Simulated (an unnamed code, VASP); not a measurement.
**Y in VASP and in the unnamed code**

```
CELL_PARAMETERS angstrom
3.27570 0.00000 0.00000
0.00000 3.27570 0.00000
0.00000 0.00000 3.27570
ATOMIC_POSITIONS crystal
Y 0.00000 0.00000 0.00000
```

Alike in both runs: task relaxation of cell and atoms; functional PBE; k mesh 12 × 12 × 12; occupations gaussian, width 0.1 eV; no spin polarisation.

```csv
,VASP,unnamed code
version,VASP 6.6.1,unnamed code
potentials or method,"VASP PAW PBE potentials, release 64 (Y_sv)","scalar-relativistic, plane waves, PAW"
plane-wave cutoff (eV),500,420
valence electrons in the cell,11,11
```

|  | VASP | unnamed code | unnamed code less VASP |
| --- | --- | --- | --- |
| gap on the k mesh at the Fermi level, each at its own relaxed structure (eV) | none | none | - |
| relaxed volume (Å³/atom) | 34.74 | 34.79 | +0.053 |
| relaxed length of the cell vector where the two differ most in proportion (Å) | 3.263 | 3.265 | +0.0017 |

A gap of «none» marks a metal or a gap that the smearing closes.
